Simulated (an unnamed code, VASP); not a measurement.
CdI2: VASP beside the unnamed code

INCAR

```
SYSTEM = CdI2
ALGO = Normal
EDIFF = 1E-6
ENCUT = 500
GGA = PE
GGA_COMPAT = .False.
ISIF = 2
ISMEAR = -1
LASPH = .True.
LCHARG = .True.
LELF = .True.
LREAL = .False.
LVHAR = .True.
LWAVE = .False.
NBANDS = 20
NELM = 120
PREC = Accurate
SIGMA = 0.02
```

File KPOINTS:

```
k-points
0
Gamma
  6 6 4
  0 0 0
```

Contents of POSCAR:

```
CdI2
1.0
    4.2440000000      0.0000000000      0.0000000000
   -2.1220000000      3.6754118100      0.0000000000
    0.0000000000      0.0000000000      6.8590000000
Cd I
1 2
Direct
    0.0000000000      0.0000000000      0.0000000000
    0.3333333333      0.6666666667      0.2419103076
    0.6666666667      0.3333333333      0.7508000000
```

Input for the unnamed code:

```yaml
crystal:
  lattice:
    - [4.244, 0.0, 0.0]
    - [-2.122, 3.67541181, 0.0]
    - [0.0, 0.0, 6.859]
  atoms:
    - { symbol: Cd, position: [0.0, 0.0, 0.0] }
    - { symbol: I, position: [0.3333333333333333, 0.6666666666666666, 0.24191030762501822] }
    - { symbol: I, position: [0.6666666666666666, 0.3333333333333333, 0.7508] }
kpoints:
  mp_grid:
    grid: [6, 6, 4]
hamiltonian:
  xc: pbe
scf:
  occupations:
    method: fermi_dirac
    width: 0.02
output:
  forces: true
```

Alike in both runs: task single point; functional PBE; k mesh 6 × 6 × 4; occupations fermi-dirac, width 0.02 eV; no spin polarisation.

|  | VASP | unnamed code |
| --- | --- | --- |
| version | VASP 6.6.1 | unnamed code |
| potentials or method | VASP PAW PBE potentials, release 64 (Cd, I) | plane waves, PAW |
| plane-wave cutoff (eV) | 500 | 420 |
| valence electrons in the cell | 26 | 54 |

|  | VASP | unnamed code | unnamed code less VASP |
| --- | --- | --- | --- |
| rms of the force components (eV/Å) | 0.146 | 0.136 | -0.0099 |

Atom by atom the forces differ by 0.010 eV/Å (rms over components). VASP's potentials hold 26 valence electrons a cell and the unnamed code's 54, so a difference there can come from the potentials and not from the codes.

Neither program's run includes spin-orbit coupling.

Cost of the runs:

|  | VASP | unnamed code |
| --- | --- | --- |
| wall time | not given | 3.6 s |
| run on | 1 core | 1 thread |
| processor | Intel Xeon 8259CL | Intel Xeon at 2.3 GHz |
| launch command | `mpirun -np 1 vasp_std > vasp.out` | not recorded |

Each time is that of a single run on a shared host, so it is rough. A run may also have computed things that aren't shown. The unnamed code was a development build. These times show the scale of the cost.
